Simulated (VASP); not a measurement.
Here is a VASP 6.6.1 calculation.

Contents of INCAR:

```
SYSTEM = WS2
ALGO = Normal ; EDIFF = 1E-6
ENCUT = 520 ; GGA = PS
ISIF = 2 ; ISMEAR = 0
IVDW = 12 ; LASPH = .TRUE.
LCHARG = .FALSE. ; LREAL = .FALSE.
LWAVE = .FALSE. ; NBANDS = 20
NELM = 100 ; PREC = Accurate
SIGMA = 0.05
```

KPOINTS

```
k-points
0
G
  12 12 12
  0 0 0
```

The input POSCAR:

```
WS2
1.0
    1.5790003843      0.9116362969      6.1633300000
   -1.5790003843      0.9116362969      6.1633300000
    0.0000000000     -1.8232725938      6.1633300000
W S
1 2
Direct
    0.0548464340      0.0548464340     -0.1096928680
    0.7503000000      0.7503000000      0.7503000000
    0.5810000000      0.5810000000      0.5810000000
```

Potentials or basis: VASP PAW PBE potentials, release 64 (W_sv, S).

Launch:

```bash
$ cat potpaw_PBE.64/W_sv/POTCAR potpaw_PBE.64/S/POTCAR > POTCAR
$ mpirun -np 1 vasp_std > vasp.out
```

Q: Predict the band gap on the k mesh.

A: 0.77 eV (least direct gap 0.80 eV).

Q: Predict the dispersion energy per atom.

A: -0.384 eV.

Q: What does it give for the pressure?

A: 1.3 GPa.

Stress tensor (GPa, compression positive):
```
 6.33  0.00  0.00
 0.00 -7.99  0.56
 0.00  0.56  5.65
```

Caveat: the cell differs from its parent crystal (atom 1 (W) moved by (+0.300, +0.000) A along y and z); the stress differs along the axes, from -8 to 6 GPa; the PAW data sets were made with another functional, which shifts forces and pressure a little; spin-orbit coupling is left out, which moves the levels of the heavy elements. A k mesh can miss the band edges.

The PBEsol+D3(BJ) single point behind this (3 atoms in its input) needed 17 min on one MPI rank of Intel Xeon Platinum 8259CL (Skylake/Cascade Lake). The host was shared with other jobs, which can slow a run.
